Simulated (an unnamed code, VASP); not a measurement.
Two plane-wave programs on Ga4AsP3

Contents of POSCAR:

```
Ga4AsP3
1.0
    5.5637786000      0.0000000000      0.0000000000
    0.0000000000      5.5637786000      0.0000000000
    0.0000000000      0.0000000000      5.5637786000
Ga P As
4 3 1
Direct
    0.7545030000      0.7545030000      0.2454970000
    0.7545030000      0.2454970000      0.7545030000
    0.2454970000      0.7545030000      0.7545030000
    0.2454970000      0.2454970000      0.2454970000
    0.5000000000      0.0000000000      0.0000000000
    0.0000000000      0.5000000000      0.0000000000
    0.0000000000      0.0000000000      0.5000000000
    0.5000000000      0.5000000000      0.5000000000
```

File INCAR.step1:

```
SYSTEM = Ga4AsP3
ALGO = Normal
EDIFF = 1E-4
ENCUT = 520
GGA = PE
ISMEAR = 0
LASPH = .True.
LCHARG = .False.
LREAL = .False.
LWAVE = .True.
NBANDS = 46
NELM = 100
PREC = Accurate
SIGMA = 0.02
```

The input INCAR.step2:

```
SYSTEM = Ga4AsP3
ALGO = Normal
EDIFF = 1E-6
ENCUT = 520
ISIF = 2
ISMEAR = 0
ISTART = 1
LASPH = .True.
LCHARG = .True.
LELF = .True.
LMIXTAU = .True.
LREAL = .False.
LVHAR = .True.
LWAVE = .False.
METAGGA = R2SCAN
NBANDS = 46
NELM = 100
PREC = Accurate
SIGMA = 0.02
```

File KPOINTS:

```
k-points
0
Gamma
  6 6 6
  0 0 0
```

Input for the unnamed code:

```yaml
crystal:
  lattice:
    - [5.5637786, 0.0, 0.0]
    - [0.0, 5.5637786, 0.0]
    - [0.0, 0.0, 5.5637786]
  atoms:
    - { symbol: Ga, position: [0.754503, 0.754503, 0.245497] }
    - { symbol: Ga, position: [0.754503, 0.245497, 0.754503] }
    - { symbol: Ga, position: [0.245497, 0.754503, 0.754503] }
    - { symbol: Ga, position: [0.245497, 0.245497, 0.245497] }
    - { symbol: P, position: [0.5, 0.0, 0.0] }
    - { symbol: P, position: [0.0, 0.5, 0.0] }
    - { symbol: P, position: [0.0, 0.0, 0.5] }
    - { symbol: As, position: [0.5, 0.5, 0.5] }
basis:
  ecutwfc: 500
kpoints:
  mp_grid: { grid: [6, 6, 6] }
hamiltonian:
  xc: r2scan
scf:
  occupations: { method: gaussian, width: 0.02 }
output:
  forces: false
  stress: false
  eigenvalues: true
  eigenstates:
    kpoints:
      - [0.0, 0.0, 0.0]
      - [0.017710057, 0.0, 0.0]
      - [-0.017710057, 0.0, 0.0]
      - [0.0, 0.017710057, 0.0]
      - [0.0, -0.017710057, 0.0]
      - [0.0, 0.0, 0.017710057]
      - [0.0, 0.0, -0.017710057]
      - [0.012522902, 0.012522902, 0.0]
      - [-0.012522902, -0.012522902, 0.0]
      - [0.012522902, 0.0, 0.012522902]
      - [-0.012522902, 0.0, -0.012522902]
      - [0.0, 0.012522902, 0.012522902]
      - [0.0, -0.012522902, -0.012522902]
      - [0.010224906, 0.010224906, 0.010224906]
      - [-0.010224906, -0.010224906, -0.010224906]
      - [0.0, 0.0, 0.0]
      - [0.017710057, 0.0, 0.0]
      - [-0.017710057, 0.0, 0.0]
      - [0.0, 0.017710057, 0.0]
      - [0.0, -0.017710057, 0.0]
      - [0.0, 0.0, 0.017710057]
      - [0.0, 0.0, -0.017710057]
      - [0.012522902, 0.012522902, 0.0]
      - [-0.012522902, -0.012522902, 0.0]
      - [0.012522902, 0.0, 0.012522902]
      - [-0.012522902, 0.0, -0.012522902]
      - [0.0, 0.012522902, 0.012522902]
      - [0.0, -0.012522902, -0.012522902]
      - [0.010224906, 0.010224906, 0.010224906]
      - [-0.010224906, -0.010224906, -0.010224906]
    e_range: [-3.066141, 3.066141]
checkpoint:
  read: start.run
  write: ck
  compress: false
  write_wavefunctions: false
  write_every: 100000
```

Alike in both runs: task single point; functional r2SCAN; k mesh 6 × 6 × 6; occupations gaussian, width 0.02 eV; no spin polarisation.

|  | VASP | unnamed code |
| --- | --- | --- |
| version | VASP 6.6.1 | unnamed code |
| potentials or method | VASP PAW PBE potentials, release 64 (Ga_d, P, As) | scalar-relativistic, plane waves, PAW |
| plane-wave cutoff (eV) | 520 | 500 |
| valence electrons in the cell | 72 | 82 |

```csv
,VASP,unnamed code,unnamed code less VASP
gap on the k mesh at the Fermi level (eV),1.56,1.57,+0.007
least direct gap on the mesh (eV),1.56,1.57,+0.007
```

VASP's potentials were made for PBE, not for r2SCAN. With one functional, cell and mesh, what is left measures potentials, basis and numerics. VASP's potentials hold 72 valence electrons a cell and the unnamed code's 82, so a difference there can come from the potentials and not from the codes.

How long it took:

|  | unnamed code | VASP |
| --- | --- | --- |
| wall time | 22 s | not given |
| run on | 4 threads | 1 core |
| processor | Arm Neoverse V1 | Intel Xeon 8259CL |
| launch command | `dft run input.yaml --threads 4 --pin off --max-ram 8192MiB --backend cpu --events-out ev --progress --plain --runs-dir out` | `mpirun -np 1 vasp_std > vasp.out` |

Each run was timed once on a shared host, so it is rough. A run may also have computed things that aren't shown. The unnamed code was a development build.
